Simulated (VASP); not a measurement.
A run of VASP 6.6.1:

File INCAR:

```
SYSTEM = InBi
  ALGO = Normal
  EDIFF = 1E-6
  ENCUT = 520
  GGA = PS
  ISIF = 2
  ISMEAR = -1
  LASPH = .True.
  LCHARG = .False.
  LREAL = .False.
  LWAVE = .False.
  NBANDS = 21
  NELM = 80
  PREC = Accurate
  SIGMA = 0.05
```

KPOINTS

```
k-points
0
Gamma
  8 8 8
  0 0 0
```

POSCAR

```
InBi
1.0
    0.0000000000      3.3835383100      3.3835383100
    3.3835383100      0.0000000000      3.3835383100
    3.3835383100      3.3835383100      0.0000000000
In Bi
1 1
Direct
   -0.0150000000     -0.0150000000     -0.0150000000
    0.7650000000      0.7650000000      0.7650000000
```

Potentials or basis: VASP PAW PBE potentials, release 64 (In_d, Bi_d).

Command:

```console
$ cat potpaw_PBE.64/In_d/POTCAR potpaw_PBE.64/Bi_d/POTCAR > POTCAR
$ mpirun -np 1 vasp_std > vasp.out
```

Hardware: 1 thread of AMD EPYC 9R45 (Zen 5), with other jobs on the host.

Problem. How long does it take, and how much memory?

Solution. Wall time 53 s on 1 thread of AMD EPYC 9R45 (Zen 5), with other jobs on the host, peak memory 0.24 GiB. Counts: scf iterations 12, k points 65.
